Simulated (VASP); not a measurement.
A run of VASP 6.6.1 is set up as follows.

File INCAR:

```
SYSTEM = LiF
PREC = Accurate ; ENCUT = 750
EDIFF = 1E-6 ; ISMEAR = 0
SIGMA = 0.01 ; LREAL = .False.
LASPH = .True. ; NELM = 120
ALGO = Normal ; ISIF = 2
LWAVE = .False. ; LCHARG = .False.
GGA = PE ; NBANDS = 12
GGA_COMPAT = .False.
```

File KPOINTS:

```
regular mesh
0
Gamma
  10 10 10
  0 0 0
```

The input POSCAR:

```
LiF
1.0
    0.0000000000      2.0201882177      2.0201882177
    2.0201882177      0.0000000000      2.0201882177
    2.0201882177      2.0201882177      0.0000000000
Li F
1 1
Direct
    0.0000000000      0.0000000000      0.0000000000
    0.5000000000      0.5000000000      0.5000000000
```

Potentials or basis: VASP PAW PBE potentials, release 64 (Li_sv, F).

Launch:

```bash
$ cat potpaw_PBE.64/Li_sv/POTCAR potpaw_PBE.64/F/POTCAR > POTCAR
$ mpirun -np 1 vasp_std > vasp.out
```

**Question.** What does it give for the band gap on the k mesh?

**Answer.** 9.00 eV.

**Question.** Estimate the pressure.

**Answer.** 0.7 GPa.

A k mesh can miss the band edges.

The PBE single point behind this (2 atoms in its input) took 35 s (wall time) on one MPI rank of Intel Xeon 8481C. The host was shared, so the time is rough.
